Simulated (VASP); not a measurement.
BAs, 2 atoms in the cell. The structure is trigonal, space group R3m (No. 160). The conventional cell has a = 3.416 Å, b = 3.416 Å, c = 8.310 Å, α = 90.00°, β = 90.00°, γ = 120.00°. B (site symmetry 3m) has 4 As at 2.08 to 2.09 Å within 2.8 Å. As (site symmetry 3m) has 4 B at 2.08 to 2.09 Å within 2.8 Å.  This cell differs from its parent crystal: strained cell.

```yaml
Program: VASP 6.6.1
Task: relaxation of the atoms
Functional: r2SCAN
Potentials_or_basis: VASP PAW PBE potentials, release 64 (B, As)
Cutoff: 500 eV
k_mesh: 9 × 9 × 9
Occupations: gaussian, width 0.02 eV
Spin: no spin polarisation
Dipole_correction: no
Further_INCAR_settings: ALGO = Normal; EDIFF = 1e-07; IBRION = 2; EDIFFG = -0.002; NSW = 60
```

Potentials or basis: VASP PAW PBE potentials, release 64 (B, As).

Command:

```console
$ cat potpaw_PBE.64/B/POTCAR potpaw_PBE.64/As/POTCAR > POTCAR
$ cp INCAR.step1 INCAR
$ mpirun -np 1 vasp_std > vasp.out
$ cp INCAR.step2 INCAR
$ mpirun -np 1 vasp_std > vasp.out
```

Hardware: 1 thread of AMD EPYC 9755 128-Core Processor (shared host).

**Question.** How long does it take, and how much memory?

**Answer.** It took 4.4 min on 1 thread of AMD EPYC 9755 128-Core Processor, on a shared host, peak memory 0.14 GiB. Counts: k points 85, ion steps 3.
